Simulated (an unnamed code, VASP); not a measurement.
## Pb in VASP and in the unnamed code

File INCAR:

```
  ALGO = Normal
  EDIFF = 1E-6
  ENCUT = 520
  GGA = CA
  ISIF = 2
  ISMEAR = -1
  LASPH = T
  LCHARG = F
  LREAL = F
  LWAVE = F
  NBANDS = 21
  NELM = 100
  PREC = Accurate
  SIGMA = 0.1
```

Contents of KPOINTS:

```
k-points
0
Gamma
  12 12 7
```

Contents of POSCAR:

```
Pb
1.0
    3.4820531703      0.0000000000      0.0000000000
   -1.7410265852      3.0155465028      0.0000000000
    0.0000000000      0.0000000000      5.7176507176
Pb
2
Direct
    0.3333333333      0.6666666667      0.2500000000
    0.6666666667      0.3333333333      0.7500000000
```

Input for the unnamed code:

```yaml
crystal:
  lattice:
    - [3.4820531703, 0.0, 0.0]
    - [-1.7410265852, 3.0155465028, 0.0]
    - [0.0, 0.0, 5.7176507176]
  atoms:
    - { symbol: Pb, position: [0.3333333333, 0.6666666667, 0.25] }
    - { symbol: Pb, position: [0.6666666667, 0.3333333333, 0.75] }
hamiltonian:
  xc: lda
  pseudopotentials:
    kind: paw
    paw:
      Pb: "pseudopotentials/Pb.paw"
basis:
  ecutwfc: 420
  fft_grid_basis: typed
kpoints:
  mp_grid: { grid: [12, 12, 7], shift: [0, 0, 0] }
magnetization:
  spin_polarized: false
scf:
  occupations: { method: fermi_dirac, width: 0.1 }
  lower_state_search: "off"
output:
  stress: true
  write_density: true
  write_potential: true
  elf: true
  volumetric_format: npy
```

Alike in both runs: task single point; functional LDA; k mesh 12 × 12 × 7; occupations fermi-dirac, width 0.1 eV; no spin polarisation.

|  | VASP | unnamed code |
| --- | --- | --- |
| version | VASP 6.6.1 | unnamed code |
| potentials or method | VASP PAW LDA potentials, release 64 (Pb_d), cutoff 520 eV | plane waves (420 eV) with PAW, scalar-relativistic |
| valence electrons in the cell | 28 | 28 |

|  | VASP | unnamed code | unnamed code less VASP |
| --- | --- | --- | --- |
| pressure (GPa) | -1.6 | -1.6 | -0.04 |
| traceless stress, the component that is largest in VASP (GPa) | 0.45 | 0.49 | +0.048 |

LDA's correlation is that of Perdew and Zunger in VASP and of Perdew and Wang (1992) in the unnamed code.

Spin-orbit coupling is off throughout.
